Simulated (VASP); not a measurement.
# ZnSe (F-43m) in VASP: single point with LDA

Aim: the single point of ZnSe with LDA.

All numbers are computed with VASP 6.6.1; they aren't measurements. Logs are shortened: lines on timing, memory, paths and dates and some standing lists are left out, and cuts for length are marked.

**1. The cell of the first run**

The structure is cubic, space group F-43m (No. 216). Conventional cell: a = 5.567 Å, b = 5.567 Å, c = 5.567 Å, α = 90.00°, β = 90.00°, γ = 90.00°. Zn (site symmetry -43m) has 4 Se at 2.41 Å within 3.2 Å. Within 3.2 Å of Se (site symmetry -43m) lie 4 Zn at 2.41 Å.

**2. Single point, LDA**

INCAR reads:

```
  PREC = Accurate
  ENCUT = 500
  EDIFF = 1E-6
  ISMEAR = 0
  SIGMA = 0.02
  LREAL = False
  LASPH = True
  NELM = 120
  ALGO = Normal
  ISIF = 2
  LWAVE = False
  LCHARG = False
  GGA = CA
  NBANDS = 16
  GGA_COMPAT = False
```

KPOINTS reads:

```
regular mesh
0
Gamma
  8 8 8
```

POSCAR reads:

```
ZnSe
1.0
    0.0000000000      2.7835739015      2.7835739015
    2.7835739015      0.0000000000      2.7835739015
    2.7835739015      2.7835739015      0.0000000000
Zn Se
1 1
Direct
    0.0000000000      0.0000000000      0.0000000000
    0.2500000000      0.2500000000      0.2500000000
```

Potentials or basis: VASP PAW LDA potentials, release 64 (Zn, Se).

On the command line:

```sh
> cat potpaw_LDA.64/Zn/POTCAR potpaw_LDA.64/Se/POTCAR > POTCAR
> mpirun -np 1 vasp_std > vasp.out
```

OUTCAR:

```text
PREC = Accurate
   ENCUT = 500
   EDIFF = 1E-6
   ISMEAR = 0
   LREAL = False
   LASPH = True
   NELM = 120
   ISIF = 2
   GGA = CA

 ion  position               nearest neighbor table
   1  0.000  0.000  0.000-   2 2.41   2 2.41   2 2.41   2 2.41
   2  0.250  0.250  0.250-   1 2.41   1 2.41   1 2.41   1 2.41

  LATTYP: Found a face centered cubic cell.
 ALAT       =     5.5671478030

  Lattice vectors:

 A1 = (   0.0000000000,   2.7835739015,   2.7835739015)
 A2 = (   2.7835739015,   0.0000000000,   2.7835739015)
 A3 = (   2.7835739015,   2.7835739015,   0.0000000000)

Analysis of symmetry for initial positions (statically):
=====================================================================
 Subroutine PRICEL returns:
 Original cell was already a primitive cell.

 Routine SETGRP: Setting up the symmetry group for a
 face centered cubic supercell.

 Subroutine GETGRP returns: Found 24 space group operations
 (whereof 24 operations were pure point group operations)
 out of a pool of 48 trial point group operations.

The static configuration has the point symmetry T_d .

Analysis of symmetry for dynamics (positions and initial velocities):
=====================================================================
 Subroutine PRICEL returns:
 Original cell was already a primitive cell.

 Routine SETGRP: Setting up the symmetry group for a
 face centered cubic supercell.

 Subroutine GETGRP returns: Found 24 space group operations
 (whereof 24 operations were pure point group operations)
 out of a pool of 48 trial point group operations.

The dynamic configuration has the point symmetry T_d .

 Subroutine INISYM returns: Found 24 space group operations
 (whereof 24 operations are pure point group operations),
 and found     1 'primitive' translations

----------------------------------------------------------------------------------------

                                     Primitive cell

  volume of cell :      43.1358

  direct lattice vectors                    reciprocal lattice vectors
     0.000000000  2.783573902  2.783573902    -0.179625193  0.179625193  0.179625193
     2.783573902  0.000000000  2.783573902     0.179625193 -0.179625193  0.179625193
     2.783573902  2.783573902  0.000000000     0.179625193  0.179625193 -0.179625193

  length of vectors
     3.936567963  3.936567963  3.936567963     0.311119961  0.311119961  0.311119961

  position of ions in fractional coordinates (direct lattice)
     0.000000000  0.000000000  0.000000000
     0.250000000  0.250000000  0.250000000

  ion indices of the primitive-cell ions
   primitive index   ion index
                 1           1
                 2           2

----------------------------------------------------------------------------------------

 KPOINTS: regular mesh

Automatic generation of k-mesh.
 Grid dimensions read from file:
 generate k-points for:    8    8    8

 Generating k-lattice:

  Cartesian coordinates                     Fractional coordinates (reciprocal lattice)
    -0.022453149  0.022453149  0.022453149     0.125000000  0.000000000  0.000000000
     0.022453149 -0.022453149  0.022453149     0.000000000  0.125000000  0.000000000
     0.022453149  0.022453149 -0.022453149     0.000000000  0.000000000  0.125000000

  Length of vectors
     0.038889995  0.038889995  0.038889995

  Shift w.r.t. Gamma in fractional coordinates (k-lattice)
     0.000000000  0.000000000  0.000000000

 Subroutine IBZKPT returns following result:
 ===========================================

 Found     29 irreducible k-points:

 Following reciprocal coordinates:
            Coordinates               Weight
  0.000000  0.000000  0.000000      1.000000
  0.125000  0.000000  0.000000      8.000000
  0.250000  0.000000  0.000000      8.000000
  0.375000  0.000000  0.000000      8.000000
  0.500000  0.000000  0.000000      4.000000
  0.125000  0.125000  0.000000      6.000000
[... 16 lines left out ...]
  0.500000  0.250000  0.125000     48.000000
 -0.375000  0.250000  0.125000     24.000000
 [... further k-points ...]
   k-points           NKPTS =     29   k-points in BZ     NKDIM =     29   number of bands    NBANDS=     16
   number of dos      NEDOS =    301   number of ions     NIONS =      2
   total plane-waves  NPLWV =  27000
   dimension x,y,z NGX =    30 NGY =   30 NGZ =   30
   dimension x,y,z NGXF=    60 NGYF=   60 NGZF=   60
   ions per type =               1   1
   NGX,Y,Z   is equivalent  to a cutoff of  12.67, 12.67, 12.67 a.u.
   NGXF,Y,Z  is equivalent  to a cutoff of  25.34, 25.34, 25.34 a.u.
 SYSTEM =  unknown system
   PREC   = accura    normal or accurate (medium, high low for compatibility)
   ISTART =      0    job   : 0-new  1-cont  2-samecut
   ICHARG =      2    charge: 1-file 2-atom 10-const
   ISPIN  =      1    spin polarized calculation?
   LNONCOLLINEAR =      F non collinear calculations
   LSORBIT =      F    spin-orbit coupling
   LASPH  =      T    aspherical Exc in radial PAW
   ENCUT  =  500.0 eV  36.75 Ry    6.06 a.u.   7.18  7.18  7.18*2*pi/ulx,y,z
   NELM   =    120;   NELMIN=  2; NELMDL= -5     # of ELM steps
   EDIFF  = 0.1E-05   stopping-criterion for ELM
   LREAL  =      F    real-space projection
   EDIFFG = 0.1E-04   stopping-criterion for IOM
   NSW    =      0    number of steps for IOM
   IBRION =     -1    ionic relax: 0-MD 1-quasi-New 2-CG
   NFREE  =      0    steps in history (QN), initial steepest desc. (CG)
   ISIF   =      2    stress and relaxation
   ISYM   =      2    0-nonsym 1-usesym 2-fastsym
   POTIM  = 0.5000    time-step for ionic-motion
   TEBEG  =    0.0;   TEEND  =   0.0 temperature during run
   PSTRESS=    0.0 pullay stress
   NELECT =      18.0000    total number of electrons
   NUPDOWN=      -1.0000    fix difference up-down
   EMIN   =  10.00;   EMAX   =-10.00  energy-range for DOS
   EFERMI =   0.00;   METHOD = LEGACY
   ISMEAR =     0;   SIGMA  =   0.02  broadening in eV -4-tet -1-fermi 0-gaus
   EFERMI_NEDOS =   21; number of points for ismear=-14 and -15
   IALGO  =     38    algorithm
   IMIX   =      4    mixing-type and parameters
     AMIX     =   0.40;   BMIX     =  1.00
     AMIX_MAG =   1.60;   BMIX_MAG =  1.00
  volume/ion in A,a.u.               =      21.57       145.55
  Fermi-wavevector in a.u.,A,eV,Ry     =   1.223356  2.311808 20.362483  1.496600
  Thomas-Fermi vector in A             =   2.358470
   LORBIT       =      0    0 simple, 1 ext, 2 COOP (PROOUT), +10 PAW based schemes
   GGA     = CA    functional components
   LHFCALC =     F    Hartree Fock is set to
   AEXX    =    0.0000 exact exchange contribution
   IVDW    =     0    specifies the selected vdW correction
   LEPSILON=     F    determine dielectric tensor
   LRPA    =     F    only Hartree local field effects (RPA)
 non-spin polarized calculation
 Gauss-broadening in eV      SIGMA  =   0.02
  energy-cutoff  :      500.00
  volume of cell :       43.14
 maximum number of plane-waves:      1108
 NGX is ok and might be reduce to    30

 number of electron      17.9999987 magnetization

 Free energy of the ion-electron system (eV)
  ---------------------------------------------------
  ext. energy  EPLUGINS =         0.00000000
  ---------------------------------------------------
  free energy    TOTEN  =        -7.37164730 eV

  energy without entropy =       -7.37164730  energy(sigma->0) =       -7.37164730

 E-fermi :   2.1103     XC(G=0):  -9.9389

 val. band max:        1.9939260095   @ k =   0.0000   0.0000   0.0000
 cond. band min:       3.2845383907   @ k =   0.0000   0.0000   0.0000
 fundamental gap:      1.2906123812
 Fermi energy:         2.1102809143

 k-point     1 :       0.0000    0.0000    0.0000
  band No.  band energies     occupation
      1     -11.6543      2.00000
      2      -4.8928      2.00000
      3      -4.8928      2.00000
      4      -4.8928      2.00000
      5      -4.4840      2.00000
      6      -4.4840      2.00000
[... 8 lines left out ...]
     15      13.5851      0.00000
     16      13.5851      0.00000

 k-point     2 :       0.1250    0.0000    0.0000
  band No.  band energies     occupation
      1     -11.5423      2.00000
      2      -4.8889      2.00000
      3      -4.8752      2.00000
      4      -4.8752      2.00000
      5      -4.4857      2.00000
      6      -4.4857      2.00000
[... 8 lines left out ...]
     15      12.6958      0.00000
     16      12.7411      0.00000

 k-point     3 :       0.2500    0.0000    0.0000
  band No.  band energies     occupation
      1     -11.2495      2.00000
      2      -4.8385      2.00000
      3      -4.8367      2.00000
      4      -4.8367      2.00000
      5      -4.4843      2.00000
      6      -4.4843      2.00000
[... 8 lines left out ...]
     15      12.4444      0.00000
     16      12.5654      0.00000

 k-point     4 :       0.3750    0.0000    0.0000
  band No.  band energies     occupation
      1     -10.9170      2.00000
      2      -4.8063      2.00000
      3      -4.8063      2.00000
      4      -4.6338      2.00000
      5      -4.4721      2.00000
      6      -4.4721      2.00000
[... 8 lines left out ...]
     15      13.6284      0.00000
     16      13.6284      0.00000
[... 324 lines left out ...]
 k-point    22 :       0.3750    0.2500    0.1250
  band No.  band energies     occupation
      1     -11.0194      2.00000
      2      -4.8596      2.00000
      3      -4.7815      2.00000
      4      -4.7550      2.00000
      5      -4.5017      2.00000
      6      -4.4560      2.00000
[... 8 lines left out ...]
     15      14.3668      0.00000
     16      15.5460      0.00000

 k-point    23 :       0.5000    0.2500    0.1250
  band No.  band energies     occupation
      1     -10.7408      2.00000
      2      -4.7937      2.00000
      3      -4.7554      2.00000
      4      -4.6217      2.00000
      5      -4.4714      2.00000
      6      -4.4147      2.00000
[... 8 lines left out ...]
     15      14.6852      0.00000
     16      15.7716      0.00000

 k-point    24 :      -0.3750    0.2500    0.1250
  band No.  band energies     occupation
      1     -10.6158      2.00000
      2      -4.7837      2.00000
      3      -4.7385      2.00000
      4      -4.5249      2.00000
      5      -4.4768      2.00000
      6      -4.2447      2.00000
[... 8 lines left out ...]
     15      14.7931      0.00000
     16      15.6742      0.00000

 [... further k-points ...]

------------------------ aborting loop because EDIFF is reached ----------------------------------------

  FORCE on cell =-STRESS in cart. coord.  units (eV):
  Direction    XX          YY          ZZ          XY          YZ          ZX
  --------------------------------------------------------------------------------------
  -------------------------------------------------------------------------------------
  Total        0.1019280      0.1019280      0.1019280      0.0000000     -0.0000000     -0.0000000
  in kB        3.7858709      3.7858709      3.7858709      0.0000000     -0.0000000     -0.0000000
  external PRESSURE =       3.7858709 kB  Pullay stress =       0.0000000 kB

 VOLUME and BASIS-vectors are now :
 -----------------------------------------------------------------------------
  energy-cutoff  :      500.00
  volume of cell :       43.14
      direct lattice vectors                 reciprocal lattice vectors
     0.000000000  2.783573902  2.783573902    -0.179625193  0.179625193  0.179625193
     2.783573902  0.000000000  2.783573902     0.179625193 -0.179625193  0.179625193
     2.783573902  2.783573902  0.000000000     0.179625193  0.179625193 -0.179625193

 POSITION                                       TOTAL-FORCE (eV/Angst)
 -----------------------------------------------------------------------------------
      0.00000      0.00000      0.00000         0.000000      0.000000      0.000000
      1.39179      1.39179      1.39179        -0.000000     -0.000000     -0.000000
 -----------------------------------------------------------------------------------
    total drift:                               -0.000000     -0.000000      0.000000

  FREE ENERGIE OF THE ION-ELECTRON SYSTEM (eV)
  ---------------------------------------------------
  free  energy   TOTEN  =        -7.3716472987 eV

  energy  without entropy=       -7.3716472987  energy(sigma->0) =       -7.37164730
```

Run time: 23 s. Hardware: 1 thread of Intel Xeon 8481C, shared host; peak memory 0.16 GiB.

What came out:

| Item | Value |
| --- | --- |
| Free energy | -7.3716 eV |
| Pressure | 0.4 GPa |
| Band gap on the k mesh | 1.29 eV |
